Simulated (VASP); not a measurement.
# NbC7 in VASP: notebook

The runs below take NbC7 through single point, with PBE.

Everything below comes from runs of VASP 6.6.1. Logs are shortened: lines on timing, memory, paths and dates and some standing lists are left out, and cuts for length are marked.

### 1 The cell of the first run

The typed cell holds 8 atoms: a = 5.598 Å, b = 5.598 Å, c = 4.145 Å, α = 90.00°, β = 90.00°, γ = 120.00°.

The cell was generated, and may not be a known phase.

### 2 Single point, PBE

Input file INCAR:

```
SYSTEM = NbC7
PREC = Accurate
ENCUT = 600
EDIFF = 1E-6
ISMEAR = 0
SIGMA = 0.2
LREAL = .FALSE.
LASPH = .TRUE.
NELM = 120
ALGO = Normal
ISIF = 2
LWAVE = .FALSE.
LCHARG = .FALSE.
GGA = PE
NBANDS = 30
GGA_COMPAT = .FALSE.
```

Input file KPOINTS:

```
Automatic mesh
0
G
  3 3 4
  0 0 0
```

Input file POSCAR:

```
NbC7
1.0
    5.5983528855      0.0000000000      0.0000000000
   -2.7991764427      4.8483158182      0.0000000000
    0.0000000000      0.0000000000      4.1451056256
Nb C
1 7
Direct
    0.0000000000      0.0000000000      0.7795272129
    0.3854571999      0.0001994183      0.7793257002
    0.9998005817      0.3852577816      0.7793257002
    0.6147422184      0.6145428001      0.7793257002
    0.6145428001      0.9998005817      0.7793257002
    0.0001994183      0.6147422184      0.7793257002
    0.3852577816      0.3854571999      0.7793257002
    0.0000000000      0.0000000000      0.2796161159
```

Potentials or basis: VASP PAW PBE potentials, release 64 (Nb_sv, C).

Launch:

```console
> cat potpaw_PBE.64/Nb_sv/POTCAR potpaw_PBE.64/C/POTCAR > POTCAR
> mpirun -np 1 vasp_std > vasp.out
```

OUTCAR:

```text
SYSTEM = NbC7
   PREC = Accurate
   ENCUT = 600
   EDIFF = 1E-6
   ISMEAR = 0
   LREAL = .FALSE.
   LASPH = .TRUE.
   NELM = 120
   ISIF = 2
   GGA = PE

 ion  position               nearest neighbor table
   1  0.000  0.000  0.780-   8 2.07   8 2.07   6 2.16   3 2.16   2 2.16   5 2.16   7 2.16   4 2.16

   2  0.385  0.000  0.779-   5 1.28   1 2.16
   3  1.000  0.385  0.779-   6 1.28   1 2.16
   4  0.615  0.615  0.779-   7 1.28   1 2.16
   5  0.615  1.000  0.779-   2 1.28   1 2.16
   6  0.000  0.615  0.779-   3 1.28   1 2.16
   7  0.385  0.385  0.779-   4 1.28   1 2.16
   8  0.000  0.000  0.280-   1 2.07   1 2.07

  LATTYP: Found a hexagonal cell.
 ALAT       =     5.5983528855
 C/A-ratio  =     0.7404152097

  Lattice vectors:

 A1 = (   5.5983528855,   0.0000000000,   0.0000000000)
 A2 = (  -2.7991764427,   4.8483158182,   0.0000000000)
 A3 = (   0.0000000000,   0.0000000000,   4.1451056256)

Analysis of symmetry for initial positions (statically):
=====================================================================
 Subroutine PRICEL returns:
 Original cell was already a primitive cell.

 Routine SETGRP: Setting up the symmetry group for a
 hexagonal supercell.

 Subroutine GETGRP returns: Found  6 space group operations
 (whereof  6 operations were pure point group operations)
 out of a pool of 24 trial point group operations.

The static configuration has the point symmetry C_6 .

Analysis of symmetry for dynamics (positions and initial velocities):
=====================================================================
 Subroutine PRICEL returns:
 Original cell was already a primitive cell.

 Routine SETGRP: Setting up the symmetry group for a
 hexagonal supercell.

 Subroutine GETGRP returns: Found  6 space group operations
 (whereof  6 operations were pure point group operations)
 out of a pool of 24 trial point group operations.

The dynamic configuration has the point symmetry C_6 .

 Subroutine INISYM returns: Found  6 space group operations
 (whereof  6 operations are pure point group operations),
 and found     1 'primitive' translations

----------------------------------------------------------------------------------------

                                     Primitive cell

  volume of cell :     112.5089

  direct lattice vectors                    reciprocal lattice vectors
     5.598352885  0.000000000  0.000000000     0.178623967  0.103128595  0.000000000
    -2.799176443  4.848315818  0.000000000     0.000000000  0.206257191  0.000000000
     0.000000000  0.000000000  4.145105626     0.000000000  0.000000000  0.241248376

  length of vectors
     5.598352885  5.598352885  4.145105626     0.206257191  0.206257191  0.241248376

  position of ions in fractional coordinates (direct lattice)
     0.000000000  0.000000000  0.779527213
     0.385457200  0.000199418  0.779325700
     0.999800582  0.385257782  0.779325700
     0.614742218  0.614542800  0.779325700
     0.614542800  0.999800582  0.779325700
     0.000199418  0.614742218  0.779325700
     0.385257782  0.385457200  0.779325700
     0.000000000  0.000000000  0.279616116

  ion indices of the primitive-cell ions
   primitive index   ion index
                 1           1
                 2           2
                 3           3
                 4           4
                 5           5
                 6           6
                 7           7
                 8           8

----------------------------------------------------------------------------------------

 KPOINTS: Automatic mesh

Automatic generation of k-mesh.
 Grid dimensions read from file:
 generate k-points for:    3    3    4

 Generating k-lattice:

  Cartesian coordinates                     Fractional coordinates (reciprocal lattice)
     0.059541322  0.034376198  0.000000000     0.333333333  0.000000000  0.000000000
     0.000000000  0.068752397  0.000000000     0.000000000  0.333333333  0.000000000
     0.000000000  0.000000000  0.060312094     0.000000000  0.000000000  0.250000000

  Length of vectors
     0.068752397  0.068752397  0.060312094

  Shift w.r.t. Gamma in fractional coordinates (k-lattice)
     0.000000000  0.000000000  0.000000000

 Subroutine IBZKPT returns following result:
 ===========================================

 Found      9 irreducible k-points:

 Following reciprocal coordinates:
            Coordinates               Weight
  0.000000  0.000000  0.000000      1.000000
  0.333333 -0.000000  0.000000      6.000000
  0.333333  0.333333  0.000000      2.000000
  0.000000  0.000000  0.250000      2.000000
  0.333333 -0.000000  0.250000     12.000000
  0.333333  0.333333  0.250000      4.000000
  0.000000  0.000000  0.500000      1.000000
  0.333333 -0.000000  0.500000      6.000000
  0.333333  0.333333  0.500000      2.000000
   k-points           NKPTS =      9   k-points in BZ     NKDIM =      9   number of bands    NBANDS=     30
   number of dos      NEDOS =    301   number of ions     NIONS =      8
   total plane-waves  NPLWV =  82944
   dimension x,y,z NGX =    48 NGY =   48 NGZ =   36
   dimension x,y,z NGXF=    96 NGYF=   96 NGZF=   72
   ions per type =               1   7
   NGX,Y,Z   is equivalent  to a cutoff of  14.25, 14.25, 14.44 a.u.
   NGXF,Y,Z  is equivalent  to a cutoff of  28.51, 28.51, 28.88 a.u.
 SYSTEM =  NbC7
   PREC   = accura    normal or accurate (medium, high low for compatibility)
   ISTART =      0    job   : 0-new  1-cont  2-samecut
   ICHARG =      2    charge: 1-file 2-atom 10-const
   ISPIN  =      1    spin polarized calculation?
   LNONCOLLINEAR =      F non collinear calculations
   LSORBIT =      F    spin-orbit coupling
   LASPH  =      T    aspherical Exc in radial PAW
   ENCUT  =  600.0 eV  44.10 Ry    6.64 a.u.  11.18 11.18  8.28*2*pi/ulx,y,z
   NELM   =    120;   NELMIN=  2; NELMDL= -5     # of ELM steps
   EDIFF  = 0.1E-05   stopping-criterion for ELM
   LREAL  =      F    real-space projection
   EDIFFG = 0.1E-04   stopping-criterion for IOM
   NSW    =      0    number of steps for IOM
   IBRION =     -1    ionic relax: 0-MD 1-quasi-New 2-CG
   NFREE  =      0    steps in history (QN), initial steepest desc. (CG)
   ISIF   =      2    stress and relaxation
   ISYM   =      2    0-nonsym 1-usesym 2-fastsym
   POTIM  = 0.5000    time-step for ionic-motion
   TEBEG  =    0.0;   TEEND  =   0.0 temperature during run
   PSTRESS=    0.0 pullay stress
   NELECT =      41.0000    total number of electrons
   NUPDOWN=      -1.0000    fix difference up-down
   EMIN   =  10.00;   EMAX   =-10.00  energy-range for DOS
   EFERMI =   0.00;   METHOD = LEGACY
   ISMEAR =     0;   SIGMA  =   0.20  broadening in eV -4-tet -1-fermi 0-gaus
   EFERMI_NEDOS =   21; number of points for ismear=-14 and -15
   IALGO  =     38    algorithm
   IMIX   =      4    mixing-type and parameters
     AMIX     =   0.40;   BMIX     =  1.00
     AMIX_MAG =   1.60;   BMIX_MAG =  1.00
  volume/ion in A,a.u.               =      14.06        94.91
  Fermi-wavevector in a.u.,A,eV,Ry     =   1.169339  2.209731 18.603984  1.367354
  Thomas-Fermi vector in A             =   2.305813
   LORBIT       =      0    0 simple, 1 ext, 2 COOP (PROOUT), +10 PAW based schemes
   GGA     = PE    functional components
   LHFCALC =     F    Hartree Fock is set to
   AEXX    =    0.0000 exact exchange contribution
   IVDW    =     0    specifies the selected vdW correction
   LEPSILON=     F    determine dielectric tensor
   LRPA    =     F    only Hartree local field effects (RPA)
 non-spin polarized calculation
 Gauss-broadening in eV      SIGMA  =   0.20
  energy-cutoff  :      600.00
  volume of cell :      112.51
 maximum number of plane-waves:      3783
 NGX is ok and might be reduce to    48

 number of electron      41.0000000 magnetization

 Free energy of the ion-electron system (eV)
  ---------------------------------------------------
  ext. energy  EPLUGINS =         0.00000000
  ---------------------------------------------------
  free energy    TOTEN  =       -58.59553502 eV

  energy without entropy =      -58.50167843  energy(sigma->0) =      -58.54860672

 E-fermi :   1.9287     XC(G=0):  -9.1052

 val. band max:        1.8810316313   @ k =   0.3333   0.3333   0.2500
 cond. band min:       1.9856391759   @ k =   0.3333  -0.0000   0.0000
 fundamental gap:      0.1046075446
 Fermi energy:         1.9287124059

 k-point     1 :       0.0000    0.0000    0.0000
  band No.  band energies     occupation
      1     -52.2029      2.00000
      2     -28.5110      2.00000
      3     -28.5110      2.00000
      4     -28.3978      2.00000
      5     -13.0819      2.00000
      6     -11.2896      2.00000
[... 22 lines left out ...]
     29       8.4457      0.00000
     30       8.4508      0.00000

 k-point     2 :       0.3333   -0.0000    0.0000
  band No.  band energies     occupation
      1     -52.2029      2.00000
      2     -28.5124      2.00000
      3     -28.5113      2.00000
      4     -28.3978      2.00000
      5     -12.6806      2.00000
      6     -11.7519      2.00000
[... 22 lines left out ...]
     29       8.2560      0.00000
     30       8.3614      0.00000

 k-point     3 :       0.3333    0.3333    0.0000
  band No.  band energies     occupation
      1     -52.2029      2.00000
      2     -28.5123      2.00000
      3     -28.5123      2.00000
      4     -28.3977      2.00000
      5     -12.1508      2.00000
      6     -12.1508      2.00000
[... 187 lines left out ...]
     29       8.2908      0.00000
     30       8.4206      0.00000

 k-point     9 :       0.3333    0.3333    0.5000
  band No.  band energies     occupation
      1     -52.2026      2.00000
      2     -28.5087      2.00000
      3     -28.5087      2.00000
      4     -28.4285      2.00000
      5     -12.1025      2.00000
      6     -12.1025      2.00000
[... 22 lines left out ...]
     29       7.6172      0.00000
     30       8.4627      0.00000

------------------------ aborting loop because EDIFF is reached ----------------------------------------

  FORCE on cell =-STRESS in cart. coord.  units (eV):
  Direction    XX          YY          ZZ          XY          YZ          ZX
  --------------------------------------------------------------------------------------
  -------------------------------------------------------------------------------------
  Total       -0.3701928     -0.3701928     -0.3189392      0.0000002      0.0000000      0.0000000
  in kB       -5.2717129     -5.2717129     -4.5418392      0.0000032      0.0000000      0.0000000
  external PRESSURE =      -5.0284217 kB  Pullay stress =       0.0000000 kB

 VOLUME and BASIS-vectors are now :
 -----------------------------------------------------------------------------
  energy-cutoff  :      600.00
  volume of cell :      112.51
      direct lattice vectors                 reciprocal lattice vectors
     5.598352885  0.000000000  0.000000000     0.178623967  0.103128595  0.000000000
    -2.799176443  4.848315818  0.000000000     0.000000000  0.206257191  0.000000000
     0.000000000  0.000000000  4.145105626     0.000000000  0.000000000  0.241248376

 POSITION                                       TOTAL-FORCE (eV/Angst)
 -----------------------------------------------------------------------------------
      0.00000      0.00000      3.23122         0.000000     -0.000000     -0.000291
      2.15737      0.00097      3.23039        -0.120998     -0.003671      0.000445
      4.51883      1.86785      3.23039         0.063678     -0.102952      0.000445
      1.72133      2.97950      3.23039         0.057320      0.106623      0.000445
      0.64181      4.84735      3.23039         0.120998      0.003671      0.000445
     -1.71966      2.98046      3.23039        -0.063678      0.102952      0.000445
      1.07785      1.86882      3.23039        -0.057320     -0.106623      0.000445
      0.00000      0.00000      1.15904         0.000000      0.000000     -0.002381
 -----------------------------------------------------------------------------------
    total drift:                                0.000000      0.000000     -0.000188

  FREE ENERGIE OF THE ION-ELECTRON SYSTEM (eV)
  ---------------------------------------------------
  free  energy   TOTEN  =       -58.5955350165 eV

  energy  without entropy=      -58.5016784288  energy(sigma->0) =      -58.54860672
```

Wall time 71 s (1 thread of Intel Xeon (Emerald Rapids), shared host); peak memory 0.27 GiB.

What came out:

```yaml
Free_energy: -58.5955 eV
Pressure: -0.5 GPa
Largest_force: 0.121 eV/Å
Band_gap_on_the_k_mesh: zero (an odd number of electrons rules out a gap without spin polarisation)
```

Forces on the atoms (eV/Å):
```
Nb   0.000  0.000  0.000
C   -0.121 -0.004  0.000
C    0.064 -0.103  0.000
C    0.057  0.107  0.000
C    0.121  0.004  0.000
C   -0.064  0.103  0.000
C   -0.057 -0.107  0.000
C    0.000  0.000 -0.002
```

Caveat: the k points lie up to 0.43 Å⁻¹ apart, too coarse for converged energies and pressures of a metal; an odd number of electrons without spin polarisation forces a metal; a magnetic or distorted state may lie lower.

[end of part 1 of 2]

The gap in the log of VASP goes by the Fermi energy; the results here count the filled bands.